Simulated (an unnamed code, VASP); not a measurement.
# Two plane-wave programs on Pb

```
Pb
1.0
     3.54285    0.00000    0.00000
    -1.77143    3.06820    0.00000
     0.00000    0.00000   11.50477
Pb
4
Direct
  0.00000 0.00000 0.00000
  0.00000 0.00000 0.50000
  0.33333 0.66667 0.25000
  0.66667 0.33333 0.75000
```

Alike in both runs: task single point; functional LDA; k mesh 12 × 12 × 4; occupations fermi-dirac, width 0.1 eV; no spin polarisation.

```csv
,VASP,unnamed code
version,VASP 6.6.1,unnamed code
potentials or method,"VASP PAW LDA potentials, release 64 (Pb_d)","plane waves (420 eV) with PAW, scalar-relativistic"
plane-wave cutoff (eV),520,420
valence electrons in the cell,56,56
```

|  | VASP | unnamed code | unnamed code less VASP |
| --- | --- | --- | --- |
| pressure (GPa) | -3.2 | -3.2 | -0.03 |
| traceless stress, the component that is largest in VASP (GPa) | 0.18 | 0.17 | -0.007 |

The unnamed code warns that its potentials were made for another functional, while VASP's fit it. LDA's correlation is that of Perdew and Zunger in VASP and of Perdew and Wang (1992) in the unnamed code.

Neither program's run includes spin-orbit coupling.

Cost of the runs:

|  | VASP | unnamed code |
| --- | --- | --- |
| wall time | not given | 12 s |
| run on | 1 core | 2 threads |
| processor | Intel Xeon Platinum 8259CL (Skylake/Cascade Lake) | Arm Neoverse N1 |
| launch command | `mpirun -np 1 vasp_std > vasp.out` | `dft run input.yaml --threads 2 --pin off --max-ram 5120MiB --backend cpu --events-out ev --progress --plain --runs-dir out` |

Each run was timed once on a host shared with other jobs, which can slow it. A time includes anything else that the run computed. The unnamed code was a development build. These times show the scale of the cost.
